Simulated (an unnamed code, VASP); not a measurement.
**Al3RuN: VASP beside the unnamed code**

```xyz
10
Lattice="0.0000 -3.0269 0.0004 -6.0784 0.0000 0.0001 0.0001 0.0008 -6.6107" Properties=species:S:1:pos:R:3 pbc="T T T"
Al   -0.1291   -1.5128   -5.2573
Al   -2.9093   -1.5127   -5.2576
Al   -5.9486   -1.5134   -1.3527
Al   -3.1684   -1.5134   -1.3530
Al   -1.5180   -0.0001   -3.0211
Al   -4.5571    0.0004   -3.5896
Ru   -4.5587    0.0008   -6.4378
Ru   -1.5196    0.0001   -0.1728
N    -0.0021   -1.5127   -3.3050
N    -3.0413   -1.5126   -3.3053
```

Change from the starting cell: cell x1, atoms moved at random (sigma 0.1 Å) and cell strained at random (1.5 %), then relaxed without symmetry.

Alike in both runs: functional PBE; k mesh 8 × 4 × 4; occupations gaussian, width 0.2 eV; no spin polarisation.

The unnamed code relaxed the structure, and its values are those at the end. VASP's run is a single point on that final structure, the one shown.

|  | VASP | unnamed code |
| --- | --- | --- |
| version | VASP 6.6.1 | unnamed code |
| potentials or method | VASP PAW PBE potentials, release 64 (Al, Ru_pv, N) | scalar-relativistic, plane waves, PAW |
| plane-wave cutoff (eV) | 520 | 420 |
| valence electrons in the cell | 56 | 60 |

```csv
,VASP,unnamed code,unnamed code less VASP
gap on the k mesh at the Fermi level (eV),none,none,-
pressure (GPa),-0.2,-0.1,+0.12
rms of the force components (eV/Å),0.008,0.003,-0.0043
```

A gap of «none» marks a metal or a gap that the smearing closes. The functional is the same, so the differences come from potentials, cutoffs and numerics. VASP's potentials hold 56 valence electrons a cell and the unnamed code's 60, so a difference there can come from the potentials and not from the codes.

Time and hardware:

|  | VASP | unnamed code |
| --- | --- | --- |
| wall time | not given | 179 s |
| run on | 1 core | 1 thread |
| processor | Intel Xeon Platinum 8488C (Sapphire Rapids) | AMD EPYC 7R43 (Zen 3) |
| launch command | `mpirun -np 1 vasp_std > vasp.out` | `dft run input.yaml --threads 1 --pin off --max-ram 2560MiB --backend cpu --events-out ev --progress --plain --runs-dir out` |

Each time is that of a single run on a host shared with other jobs, which can slow it. The unnamed code's time covers its whole relaxation, of 6 steps. The unnamed code was a development build. These times show the scale of the cost.
